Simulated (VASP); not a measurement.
# CoSi (P2_13) in VASP: relaxation of cell and atoms with PBE

Aim: the relaxation of cell and atoms of CoSi with PBE.

Program: VASP 6.6.1. These are calculated values, not measurements. Logs are shortened: lines on timing, memory, paths and dates and some standing lists are left out, and cuts for length are marked.

## Step 1: The cell of the first run

Symmetry: P2_13, No. 198, cubic system. Conventional cell: a = 4.438 Å, b = 4.438 Å, c = 4.438 Å, α = 90.00°, β = 90.00°, γ = 90.00°. Within 3.0 Å of Co (site symmetry 3) lie 7 Si at 2.28 to 2.47 Å and 6 Co at 2.72 Å. Si (site symmetry 3) has 7 Co at 2.28 to 2.47 Å and 6 Si at 2.75 Å within 3.0 Å.

## Step 2: Relaxation of cell and atoms, PBE, collinear spin, ferromagnetic start

INCAR

```
SYSTEM = CoSi
PREC = Accurate
ENCUT = 600
EDIFF = 1E-6
ISMEAR = 0
SIGMA = 0.05
LREAL = .FALSE.
LASPH = .TRUE.
NELM = 150
ALGO = Normal
ISIF = 3
LWAVE = .FALSE.
LCHARG = .FALSE.
ISPIN = 2
MAGMOM = 1.5 1.5 1.5 1.5 0 0 0 0
LORBIT = 11
LMAXMIX = 4
GGA = PE
IBRION = 2
NSW = 80
EDIFFG = -0.01
KPAR = 4
```

KPOINTS

```
regular mesh
0
G
  8 8 8
  0 0 0
```

POSCAR

```
CoSi
1.0
    4.4380000000      0.0000000000      0.0000000000
    0.0000000000      4.4380000000      0.0000000000
    0.0000000000      0.0000000000      4.4380000000
Co Si
4 4
Direct
    0.1400000000      0.1400000000      0.1400000000
    0.3600000000      0.8600000000      0.6400000000
    0.6400000000      0.3600000000      0.8600000000
    0.8600000000      0.6400000000      0.3600000000
    0.8430000000      0.8430000000      0.8430000000
    0.6570000000      0.1570000000      0.3430000000
    0.3430000000      0.6570000000      0.1570000000
    0.1570000000      0.3430000000      0.6570000000
```

Potentials or basis: VASP PAW PBE potentials, release 64 (Co, Si).

On the command line:

```console
> cat potpaw_PBE.64/Co/POTCAR potpaw_PBE.64/Si/POTCAR > POTCAR
> mpirun -np 4 vasp_std > vasp.out
```

OUTCAR:

```text
SYSTEM = CoSi
   PREC = Accurate
   ENCUT = 600
   EDIFF = 1E-6
   ISMEAR = 0
   LREAL = .FALSE.
   LASPH = .TRUE.
   NELM = 150
   ISIF = 3
   ISPIN = 2
   LORBIT = 11
   GGA = PE
   IBRION = 2
   NSW = 80
   EDIFFG = -0.01

 ion  position               nearest neighbor table
   1  0.140  0.140  0.140-   5 2.28   6 2.33   7 2.33   8 2.33   7 2.47   8 2.47   6 2.47   2 2.72
                             4 2.72   2 2.72   4 2.72   3 2.72   3 2.72
   2  0.360  0.860  0.640-   6 2.28   5 2.33   7 2.33   8 2.33   7 2.47   8 2.47   5 2.47   1 2.72
                             3 2.72   1 2.72   3 2.72   4 2.72   4 2.72
   3  0.640  0.360  0.860-   7 2.28   6 2.33   5 2.33   8 2.33   8 2.47   6 2.47   5 2.47   4 2.72
                             2 2.72   2 2.72   4 2.72   1 2.72   1 2.72
   4  0.860  0.640  0.360-   8 2.28   6 2.33   7 2.33   5 2.33   6 2.47   5 2.47   7 2.47   3 2.72
                             1 2.72   1 2.72   3 2.72   2 2.72   2 2.72
   5  0.843  0.843  0.843-   1 2.28   2 2.33   3 2.33   4 2.33   3 2.47   4 2.47   2 2.47   6 2.75
                             7 2.75   8 2.75   6 2.75   8 2.75   7 2.75
   6  0.657  0.157  0.343-   2 2.28   1 2.33   3 2.33   4 2.33   3 2.47   4 2.47   1 2.47   8 2.75
                             5 2.75   5 2.75   7 2.75   7 2.75   8 2.75
   7  0.343  0.657  0.157-   3 2.28   2 2.33   1 2.33   4 2.33   4 2.47   2 2.47   1 2.47   8 2.75
                             5 2.75   8 2.75   6 2.75   6 2.75   5 2.75
   8  0.157  0.343  0.657-   4 2.28   2 2.33   3 2.33   1 2.33   2 2.47   1 2.47   3 2.47   7 2.75
                             5 2.75   7 2.75   5 2.75   6 2.75   6 2.75

  LATTYP: Found a simple cubic cell.
 ALAT       =     4.4380000000

  Lattice vectors:

 A1 = (   4.4380000000,   0.0000000000,   0.0000000000)
 A2 = (   0.0000000000,   4.4380000000,   0.0000000000)
 A3 = (   0.0000000000,   0.0000000000,   4.4380000000)

Analysis of symmetry for initial positions (statically):
=====================================================================
 Subroutine PRICEL returns:
 Original cell was already a primitive cell.

 Routine SETGRP: Setting up the symmetry group for a
 simple cubic supercell.

 Subroutine GETGRP returns: Found 12 space group operations
 (whereof  3 operations were pure point group operations)
 out of a pool of 48 trial point group operations.

The static configuration has the point symmetry C_3 .
 The point group associated with its full space group is T   .

Analysis of symmetry for dynamics (positions and initial velocities):
=====================================================================
 Subroutine PRICEL returns:
 Original cell was already a primitive cell.

 Routine SETGRP: Setting up the symmetry group for a
 simple cubic supercell.

 Subroutine GETGRP returns: Found 12 space group operations
 (whereof  3 operations were pure point group operations)
 out of a pool of 48 trial point group operations.

The dynamic configuration has the point symmetry C_3 .
 The point group associated with its full space group is T   .

Analysis of structural, dynamic, and magnetic symmetry:
=====================================================================
 Subroutine PRICEL returns:
 Original cell was already a primitive cell.

 Routine SETGRP: Setting up the symmetry group for a
 simple cubic supercell.

 Subroutine GETGRP returns: Found 12 space group operations
 (whereof  3 operations were pure point group operations)
 out of a pool of 48 trial point group operations.

The overall configuration has the point symmetry C_3 .
 The point group associated with its full space group is T   .

 Subroutine INISYM returns: Found 12 space group operations
 (whereof  3 operations are pure point group operations),
 and found     1 'primitive' translations

----------------------------------------------------------------------------------------

                                     Primitive cell

  volume of cell :      87.4102

  direct lattice vectors                    reciprocal lattice vectors
     4.438000000  0.000000000  0.000000000     0.225326724  0.000000000  0.000000000
     0.000000000  4.438000000  0.000000000     0.000000000  0.225326724  0.000000000
     0.000000000  0.000000000  4.438000000     0.000000000  0.000000000  0.225326724

  length of vectors
     4.438000000  4.438000000  4.438000000     0.225326724  0.225326724  0.225326724

  position of ions in fractional coordinates (direct lattice)
     0.140000000  0.140000000  0.140000000
     0.360000000  0.860000000  0.640000000
     0.640000000  0.360000000  0.860000000
     0.860000000  0.640000000  0.360000000
     0.843000000  0.843000000  0.843000000
     0.657000000  0.157000000  0.343000000
     0.343000000  0.657000000  0.157000000
     0.157000000  0.343000000  0.657000000

  ion indices of the primitive-cell ions
   primitive index   ion index
                 1           1
                 2           2
                 3           3
                 4           4
                 5           5
                 6           6
                 7           7
                 8           8

----------------------------------------------------------------------------------------

 KPOINTS: regular mesh

Automatic generation of k-mesh.
 Grid dimensions read from file:
 generate k-points for:    8    8    8

 Generating k-lattice:

  Cartesian coordinates                     Fractional coordinates (reciprocal lattice)
     0.028165840  0.000000000  0.000000000     0.125000000  0.000000000  0.000000000
     0.000000000  0.028165840  0.000000000     0.000000000  0.125000000  0.000000000
     0.000000000  0.000000000  0.028165840     0.000000000  0.000000000  0.125000000

  Length of vectors
     0.028165840  0.028165840  0.028165840

  Shift w.r.t. Gamma in fractional coordinates (k-lattice)
     0.000000000  0.000000000  0.000000000

 Subroutine IBZKPT returns following result:
 ===========================================

 Found     45 irreducible k-points:

 Following reciprocal coordinates:
            Coordinates               Weight
  0.000000  0.000000  0.000000      1.000000
  0.125000  0.000000  0.000000      6.000000
  0.250000  0.000000  0.000000      6.000000
  0.375000  0.000000  0.000000      6.000000
  0.500000  0.000000  0.000000      3.000000
  0.125000  0.125000  0.000000     12.000000
[... 16 lines left out ...]
  0.250000  0.125000  0.125000     24.000000
  0.375000  0.125000  0.125000     24.000000
 [... further k-points ...]
   k-points           NKPTS =     45   k-points in BZ     NKDIM =     45   number of bands    NBANDS=     34
   number of dos      NEDOS =    301   number of ions     NIONS =      8
   total plane-waves  NPLWV =  46656
   dimension x,y,z NGX =    36 NGY =   36 NGZ =   36
   dimension x,y,z NGXF=    72 NGYF=   72 NGZF=   72
   ions per type =               4   4
   NGX,Y,Z   is equivalent  to a cutoff of  13.49, 13.49, 13.49 a.u.
   NGXF,Y,Z  is equivalent  to a cutoff of  26.97, 26.97, 26.97 a.u.
 SYSTEM =  CoSi
   PREC   = accura    normal or accurate (medium, high low for compatibility)
   ISTART =      0    job   : 0-new  1-cont  2-samecut
   ICHARG =      2    charge: 1-file 2-atom 10-const
   ISPIN  =      2    spin polarized calculation?
   LNONCOLLINEAR =      F non collinear calculations
   LSORBIT =      F    spin-orbit coupling
   LASPH  =      T    aspherical Exc in radial PAW
   ENCUT  =  600.0 eV  44.10 Ry    6.64 a.u.   8.86  8.86  8.86*2*pi/ulx,y,z
   NELM   =    150;   NELMIN=  2; NELMDL= -5     # of ELM steps
   EDIFF  = 0.1E-05   stopping-criterion for ELM
   LREAL  =      F    real-space projection
   EDIFFG = -.1E-01   stopping-criterion for IOM
   NSW    =     80    number of steps for IOM
   IBRION =      2    ionic relax: 0-MD 1-quasi-New 2-CG
   NFREE  =      1    steps in history (QN), initial steepest desc. (CG)
   ISIF   =      3    stress and relaxation
   ISYM   =      2    0-nonsym 1-usesym 2-fastsym
   POTIM  = 0.5000    time-step for ionic-motion
   TEBEG  =    0.0;   TEEND  =   0.0 temperature during run
   PSTRESS=    0.0 pullay stress
   NELECT =      52.0000    total number of electrons
   NUPDOWN=      -1.0000    fix difference up-down
   EMIN   =  10.00;   EMAX   =-10.00  energy-range for DOS
   EFERMI =   0.00;   METHOD = LEGACY
   ISMEAR =     0;   SIGMA  =   0.05  broadening in eV -4-tet -1-fermi 0-gaus
   EFERMI_NEDOS =   21; number of points for ismear=-14 and -15
   IALGO  =     38    algorithm
   IMIX   =      4    mixing-type and parameters
     AMIX     =   0.40;   BMIX     =  1.00
     AMIX_MAG =   1.60;   BMIX_MAG =  1.00
  volume/ion in A,a.u.               =      10.93        73.73
  Fermi-wavevector in a.u.,A,eV,Ry     =   1.376856  2.601881 25.793021  1.895734
  Thomas-Fermi vector in A             =   2.502063
   LORBIT       =     11    0 simple, 1 ext, 2 COOP (PROOUT), +10 PAW based schemes
   GGA     = PE    functional components
   LHFCALC =     F    Hartree Fock is set to
   AEXX    =    0.0000 exact exchange contribution
   IVDW    =     0    specifies the selected vdW correction
   LEPSILON=     F    determine dielectric tensor
   LRPA    =     F    only Hartree local field effects (RPA)
 conjugate gradient relaxation of ions
 spin polarized calculation
 Gauss-broadening in eV      SIGMA  =   0.05
  energy-cutoff  :      600.00
  volume of cell :       87.41
 maximum number of plane-waves:      2968
   NGX = 17   NGY = 17   NGZ = 17

--------------------------------------- Ionic step        1  -------------------------------------------

 number of electron      51.9999992 magnetization       0.0004004

 number of electron      51.9999992 magnetization      -0.0007594

 Free energy of the ion-electron system (eV)
  ---------------------------------------------------
  ext. energy  EPLUGINS =         0.00000000
  ---------------------------------------------------
  free energy    TOTEN  =       -54.72606092 eV

  energy without entropy =      -54.72391643  energy(sigma->0) =      -54.72498868

------------------------ aborting loop because EDIFF is reached ----------------------------------------

  FORCE on cell =-STRESS in cart. coord.  units (eV):
  Direction    XX          YY          ZZ          XY          YZ          ZX
  --------------------------------------------------------------------------------------
  -------------------------------------------------------------------------------------
  Total       -0.2270567     -0.2270567     -0.2270567      0.0000000      0.0000000      0.0000000
  in kB       -4.1618178     -4.1618178     -4.1618178      0.0000000      0.0000000      0.0000000
  external PRESSURE =      -4.1618178 kB  Pullay stress =       0.0000000 kB
[... 249 lines left out ...]
--------------------------------------- Ionic step        7  -------------------------------------------

 number of electron      52.0000003 magnetization       0.0000004

 number of electron      52.0000003 magnetization      -0.0000009

 Free energy of the ion-electron system (eV)
  ---------------------------------------------------
  ext. energy  EPLUGINS =         0.00000000
  ---------------------------------------------------
  free energy    TOTEN  =       -54.74837011 eV

  energy without entropy =      -54.74623210  energy(sigma->0) =      -54.74730111

 E-fermi :  12.1159     XC(G=0): -12.8715

 val. band max:       12.1156167771   @ k =   0.5000   0.5000   0.3750
 cond. band min:      12.2542649828   @ k =   0.3750   0.3750   0.3750
 fundamental gap:      0.1386482057
 Fermi energy:        12.1159155721

 spin component 1

 k-point     1 :       0.0000    0.0000    0.0000
  band No.  band energies     occupation
      1      -1.5580      1.00000
      2       3.9393      1.00000
      3       3.9393      1.00000
      4       3.9393      1.00000
      5       6.6398      1.00000
      6       6.6398      1.00000
[... 877 lines left out ...]
     33      15.7508      0.00000
     34      16.4243      0.00000

 [... further k-points ...]

 spin component 2

 k-point     1 :       0.0000    0.0000    0.0000
  band No.  band energies     occupation
      1      -1.5580      1.00000
      2       3.9393      1.00000
      3       3.9393      1.00000
      4       3.9393      1.00000
      5       6.6398      1.00000
      6       6.6398      1.00000
[... 877 lines left out ...]
     33      15.7508      0.00000
     34      16.4243      0.00000

 [... further k-points ...]

------------------------ aborting loop because EDIFF is reached ----------------------------------------

  FORCE on cell =-STRESS in cart. coord.  units (eV):
  Direction    XX          YY          ZZ          XY          YZ          ZX
  --------------------------------------------------------------------------------------
  -------------------------------------------------------------------------------------
  Total       -0.0063249     -0.0063249     -0.0063249      0.0000000      0.0000000      0.0000000
  in kB       -0.1166006     -0.1166006     -0.1166006      0.0000000      0.0000000      0.0000000
  external PRESSURE =      -0.1166006 kB  Pullay stress =       0.0000000 kB
[... 23 lines left out ...]
  FREE ENERGIE OF THE ION-ELECTRON SYSTEM (eV)
  ---------------------------------------------------
  free  energy   TOTEN  =       -54.7483701135 eV

  energy  without entropy=      -54.7462321036  energy(sigma->0) =      -54.74730111

 reached required accuracy - stopping structural energy minimisation

 total charge

# of ion       s       p       d       tot
------------------------------------------
    1        0.437   0.618   7.566   8.621
    2        0.437   0.618   7.566   8.621
    3        0.437   0.618   7.566   8.621
    4        0.437   0.618   7.566   8.621
    5        0.725   0.884   0.000   1.609
    6        0.725   0.884   0.000   1.609
    7        0.725   0.884   0.000   1.609
    8        0.725   0.884   0.000   1.609
--------------------------------------------------
tot          4.646   6.009  30.263  40.918

 magnetization (x)

# of ion       s       p       d       tot
------------------------------------------
    1        0.000   0.000   0.000   0.000
    2        0.000   0.000   0.000   0.000
    3        0.000   0.000   0.000   0.000
    4        0.000   0.000   0.000   0.000
    5       -0.000  -0.000   0.000  -0.000
    6       -0.000  -0.000   0.000  -0.000
    7       -0.000  -0.000   0.000  -0.000
    8       -0.000  -0.000   0.000  -0.000
--------------------------------------------------
tot         -0.000  -0.000   0.000   0.000
```

It took 8.4 min on 4 MPI ranks of Oxide Virtual Turin-like, shared host; peak memory 0.39 GiB.

Results:

* Free energy: -54.7484 eV
* Relaxed volume: 10.86 Å³/atom
* Relaxed cell: a = 4.429 Å, b = 4.429 Å, c = 4.429 Å, α = 90.00°, β = 90.00°, γ = 90.00°
* Space group after relaxing (to 0.1 Å): P2_13 (No. 198)
* Energy gained by relaxing: 2.8 meV/atom
* Ionic steps: 7
* Pressure after relaxing: 0.0 GPa
* Band gap on the k mesh: zero (filled and empty bands overlap)
* Net moment: 0.00 μB per cell
* Valence electrons inside the program's atomic spheres: Co 8.62; Si 1.61

Forces on the atoms (eV/Å):
```
Co   0.000  0.000  0.000
Co   0.000  0.000  0.000
Co   0.000  0.000  0.000
Co   0.000  0.000  0.000
Si   0.002  0.002  0.002
Si  -0.002 -0.002  0.002
Si   0.002 -0.002 -0.002
Si  -0.002  0.002 -0.002
```

Step by step:
| step | energy change (eV) | largest force (eV/Å) | pressure (GPa) | volume (Å³) |
| --- | --- | --- | --- | --- |
| 1 | 0.0000 | 0.2717 | -0.42 | 87.41 |
| 2 | -0.0124 | 0.1880 | 0.19 | 87.05 |
| 3 | -0.0192 | 0.0836 | 1.24 | 86.50 |
| 4 | -0.0180 | 0.0769 | -1.57 | 87.49 |
| 5 | -0.0218 | 0.0592 | -0.04 | 86.95 |
| 6 | -0.0223 | 0.0169 | 0.01 | 86.92 |
| 7 | -0.0223 | 0.0028 | -0.01 | 86.91 |

Final structure:
```
CELL_PARAMETERS angstrom
4.42950 0.00000 0.00000
0.00000 4.42950 0.00000
0.00000 0.00000 4.42950
ATOMIC_POSITIONS crystal
Co 0.14510 0.14510 0.14510
Co 0.35490 0.85490 0.64510
Co 0.64510 0.35490 0.85490
Co 0.85490 0.64510 0.35490
Si 0.84319 0.84319 0.84319
Si 0.65681 0.15681 0.34319
Si 0.34319 0.65681 0.15681
Si 0.15681 0.34319 0.65681
```

Caveat: the moments typed at the start vanished in this run.

The gap in the log of VASP goes by the Fermi energy; the results here count the filled bands.